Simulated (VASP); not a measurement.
Here is a VASP 6.6.1 calculation.

The input INCAR:

```
PREC = Accurate
ENCUT = 690
EDIFF = 1E-6
ISMEAR = 0
SIGMA = 0.1
LREAL = F
LASPH = T
NELM = 300
ALGO = All
ISIF = 2
LWAVE = F
LCHARG = T
GGA = PE
LVHAR = T
NBANDS = 23
GGA_COMPAT = F
LMAXMIX = 6
ISEARCH = 1
KPAR = 4
```

Contents of KPOINTS:

```
regular mesh
0
Gamma
  9 9 2
```

File POSCAR:

```
Sm
1.0
    3.6210008700      0.0000000000      0.0000000000
   -1.8105004400      3.1358787400      0.0000000000
    0.0000000000      0.0000000000     26.2500000000
Sm
2
Direct
    0.3333333300      0.6666666700      0.2500000000
    0.6666666700      0.3333333300      0.7500000000
```

Potentials or basis: VASP PAW PBE potentials, release 64 (Sm).

Run with:

```sh
$ cat potpaw_PBE.64/Sm/POTCAR > POTCAR
$ mpirun -np 4 vasp_std > vasp.out
```

Problem. Estimate the band gap on the k mesh.

Solution. Zero (bands 16 and 17 overlap by 0.07 eV).

Caveat: there is no dipole correction, which matters where the two faces differ; spin-orbit coupling is left out, which moves the levels of the heavy elements; semilocal functionals describe open f shells poorly, which spoils levels, moments and volumes. Spin polarisation is off, so any magnetic state and its effect on volume and gap are missing.

The PBE single point behind this (2 atoms in its input) took 43 min of wall time on 4 MPI ranks of Intel Xeon Platinum 8259CL (Skylake/Cascade Lake). The host was shared, so the time is rough.
